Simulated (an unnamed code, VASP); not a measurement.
## One calculation of Be2SO3, two programs

```
Be S O
1.0
     5.14693    0.00000    0.00000
    -2.57346    4.45737    0.00000
     0.00000    0.00000    3.19077
Be S O
2 1 3
Direct
  0.33333 0.66667 0.50000
  0.66667 0.33333 0.50000
  0.00000 0.00000 0.50000
  0.50000 0.00000 0.50000
  0.00000 0.50000 0.50000
  0.50000 0.50000 0.50000
```

Alike in both runs: functional PBE; k mesh 6 × 6 × 6; occupations gaussian, width 0.1 eV; no spin polarisation.

The unnamed code relaxed the structure, and its values are those at the end. VASP's run is a single point on that final structure, the one shown.

|  | VASP | unnamed code |
| --- | --- | --- |
| version | VASP 6.6.1 | unnamed code |
| potentials or method | VASP PAW PBE potentials, release 64 (Be, S, O) | scalar-relativistic, plane waves, PAW |
| plane-wave cutoff (eV) | 520 | 420 |
| valence electrons in the cell | 28 | 28 |

```tsv
	VASP	unnamed code	unnamed code less VASP
gap on the k mesh at the Fermi level (eV)	none	none	-
pressure (GPa)	0.0	0.2	+0.18
```

A gap of «none» marks a metal or a gap that the smearing closes. With one functional, cell and mesh, what is left measures potentials, basis and numerics.

How long it took:

- unnamed code: 16 s of wall time on 1 thread of an Intel Xeon at 2.5 GHz (Skylake/Cascade Lake), started by `dft run input.yaml --threads 1 --pin off --max-ram 2560MiB --backend cpu --events-out ev --progress --plain --runs-dir out`.

Each run was timed once on a shared host, so it is rough. The unnamed code's time covers its whole relaxation, of 3 steps. The unnamed code was a development build. These times show the scale of the cost.
